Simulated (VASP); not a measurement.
Wanted: the native input for a VASP 6.6.1 run.

- Task: single point
- Functional: r2SCAN
- Potentials or basis: VASP PAW PBE potentials, release 64 (Cl, F, Mn_pv)
- Cutoff: 520 eV
- k mesh: 5 × 5 × 5
- Occupations: tetrahedron
- Spin: no spin polarisation
- Dipole correction: no
- Further INCAR settings: ALGO = Normal; EDIFF = 1e-06; NBANDS = 52

The system is MnCl3F.

```
CELL_PARAMETERS angstrom
3.22153 5.57985 0.00000
-3.22153 5.57985 0.00000
0.00000 0.00000 5.36906
ATOMIC_POSITIONS crystal
Cl 0.15900 0.15900 0.25000
Cl 0.84100 0.31800 0.75000
Cl 0.68200 0.15900 0.25000
Cl 0.84100 0.84100 0.75000
Cl 0.15900 0.68200 0.25000
Cl 0.31800 0.84100 0.75000
F 0.33330 0.33340 0.75000
F 0.66660 0.66670 0.25000
Mn 0.00000 0.00000 0.00000
Mn 0.00000 0.00000 0.50000
```

One way to write it, as run:

POSCAR

```
MnCl3F
1.0
    3.2215280700      5.5798465200      0.0000000000
   -3.2215280700      5.5798465200      0.0000000000
    0.0000000000      0.0000000000      5.3690644500
Cl F Mn
6 2 2
Direct
    0.1590000000      0.1590000000      0.2500000000
    0.8410000000      0.3180000000      0.7500000000
    0.6820000000      0.1590000000      0.2500000000
    0.8410000000      0.8410000000      0.7500000000
    0.1590000000      0.6820000000      0.2500000000
    0.3180000000      0.8410000000      0.7500000000
    0.3333000000      0.3334000000      0.7500000000
    0.6666000000      0.6667000000      0.2500000000
    0.0000000000      0.0000000000      0.0000000000
    0.0000000000      0.0000000000      0.5000000000
```

INCAR.step1

```
SYSTEM = MnCl3F
PREC = Accurate
ENCUT = 520
ISMEAR = -5
SIGMA = 0.1
LREAL = .False.
LASPH = .True.
NELM = 100
LMAXMIX = 4
NBANDS = 52
GGA = PE
ALGO = Normal
EDIFF = 1E-4
LWAVE = .True.
LCHARG = .False.
```

INCAR.step2

```
SYSTEM = MnCl3F
PREC = Accurate
ENCUT = 520
EDIFF = 1E-6
ISMEAR = -5
SIGMA = 0.1
LREAL = .False.
LASPH = .True.
NELM = 100
ALGO = Normal
ISIF = 2
LWAVE = .False.
LCHARG = .False.
LMAXMIX = 4
METAGGA = R2SCAN
LMIXTAU = .True.
LORBIT = 11
NBANDS = 52
ISTART = 1
```

KPOINTS

```
regular mesh
0
Gamma
  5 5 5
  0 0 0
```

Potentials or basis: VASP PAW PBE potentials, release 64 (Cl, F, Mn_pv).

Command:

```bash
$ cat potpaw_PBE.64/Cl/POTCAR potpaw_PBE.64/F/POTCAR potpaw_PBE.64/Mn_pv/POTCAR > POTCAR
$ cp INCAR.step1 INCAR
$ mpirun -np 1 vasp_std > vasp.out
$ cp INCAR.step2 INCAR
$ mpirun -np 1 vasp_std > vasp.out
```

It gave:

```yaml
Pressure: -1.3 GPa
Largest_force: 0.027 eV/Å
Band_gap_on_the_k_mesh: zero (bands 41 and 42 overlap by 0.02 eV)
Valence_electrons_inside_the_program's_atomic_spheres: Cl 5.10; F 5.97; Mn 11.78
```

Caveat: the PAW data sets were made with another functional, which shifts forces and pressure a little; the run has no spin polarisation; semilocal functionals often make such compounds metallic where correlation or magnetic order opens a gap, which also shifts bond lengths; tetrahedron occupations give inexact forces and stress in metals.

It took 25 min on 1 thread of Intel(R) Xeon(R) 6975P-C (Granite Rapids), with other jobs on the host, peak memory 0.48 GiB.
